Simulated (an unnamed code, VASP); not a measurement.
## Fe2Ge: VASP beside the unnamed code

```
CELL_PARAMETERS angstrom
4.24529 0.00000 0.00000
-2.12265 3.67653 0.00000
0.00000 0.00000 2.67798
ATOMIC_POSITIONS crystal
Ge 0.00000 0.00000 0.00000
Fe 0.33333 0.66667 0.50000
Fe 0.66667 0.33333 0.50000
```

Change from the starting cell: volume scaled by 1.06.

Alike in both runs: task single point; functional PBEsol; k mesh 7 × 7 × 10; occupations fermi-dirac, width 0.05 eV; collinear spin.

```csv
,VASP,unnamed code
version,VASP 6.6.1,unnamed code
potentials or method,"VASP PAW PBE potentials, release 64 (Ge_d, Fe), cutoff 520 eV","all-electron LAPW, scalar-relativistic"
```

```csv
,VASP,unnamed code,unnamed code less VASP
gap on the k mesh at the Fermi level (eV),none,none,-
pressure (GPa),-12.5,-12.6,-0.03
"traceless stress, the component that is largest in VASP (GPa)",0.03,-0.11,-0.134
net moment per atom (μB),1.76,1.76,+0.004
size of the moment on the site where the two differ most (μB),2.59,2.62,+0.035
```

VASP's potentials were made for PBE, not for PBEsol. Site moments also hang on the region over which each program counts them. A gap of «none» marks a metal or a gap that the smearing closes. The unnamed code ran all-electron here, and VASP with PAW potentials.

Run times:

- unnamed code: 27 s of wall time on 4 threads of an Intel Xeon Platinum 8259CL (Skylake/Cascade Lake), started by `dft run input.yaml --threads 4 --pin off --max-ram 12288MiB --backend cpu --events-out ev --progress --plain --runs-dir out`.

Each run was timed once on a host shared with other jobs, which can slow it. A time includes anything else that the run computed. The unnamed code was a development build. These times show the scale of the cost.
